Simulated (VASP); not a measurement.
Wanted: the native input for a VASP 6.6.1 run.

| Item | Value |
| --- | --- |
| Task | single point |
| Functional | PBE |
| Dispersion | D3(BJ) |
| Potentials or basis | VASP PAW PBE potentials, release 64 (Ga_d, Sb) |
| Cutoff | 400 eV |
| k mesh | 9 × 9 × 1 |
| Occupations | gaussian, width 0.01 eV |
| Spin | no spin polarisation |
| Dipole correction | yes |
| Further INCAR settings | ALGO = Normal; EDIFF = 1e-06; NBANDS = 16; NELMDL = -8 |

The structure of GaSb lies in POSCAR:

```
GaSb
1.0
    4.1900000000      0.0000000000      0.0000000000
   -2.0950000000      3.6286464419      0.0000000000
    0.0000000000      0.0000000000     28.0000000000
Ga Sb
1 1
Direct
    0.3333333333      0.6666666667      0.5000000000
    0.6666666667      0.3333333333      0.5000000000
```

The input as run:

INCAR

```
SYSTEM = GaSb
PREC = Accurate
ENCUT = 400
EDIFF = 1E-6
ISMEAR = 0
SIGMA = 0.01
LREAL = .False.
LASPH = .True.
NELM = 120
ALGO = Normal
ISIF = 2
LWAVE = .False.
LCHARG = .True.
LDIPOL = .True.
IDIPOL = 3
DIPOL = 0.5 0.5 0.500
GGA = PE
IVDW = 12
LELF = .True.
LVHAR = .True.
LVACPOTAV = .True.
NBANDS = 16
GGA_COMPAT = .False.
NELMDL = -8
```

KPOINTS

```
regular mesh
0
Gamma
  9 9 1
  0 0 0
```

Potentials or basis: VASP PAW PBE potentials, release 64 (Ga_d, Sb).

Launch:

```bash
$ cat potpaw_PBE.64/Ga_d/POTCAR potpaw_PBE.64/Sb/POTCAR > POTCAR
$ mpirun -np 1 vasp_std > vasp.out
```

It gave:

```yaml
Band_gap_on_the_k_mesh: 0.66 eV (least direct gap 1.35 eV)
Dispersion_energy_per_atom: -0.155 eV
Ionisation_potential_of_the_upper_face: 4.88 eV
```

Caveat: semilocal functionals underestimate gaps, and a narrow one can read as zero; spin-orbit coupling is left out, which moves the levels of the heavy elements.

Run time: 110 s on 1 thread of Intel Xeon 8481C, with other jobs on the host, peak memory 0.38 GiB.
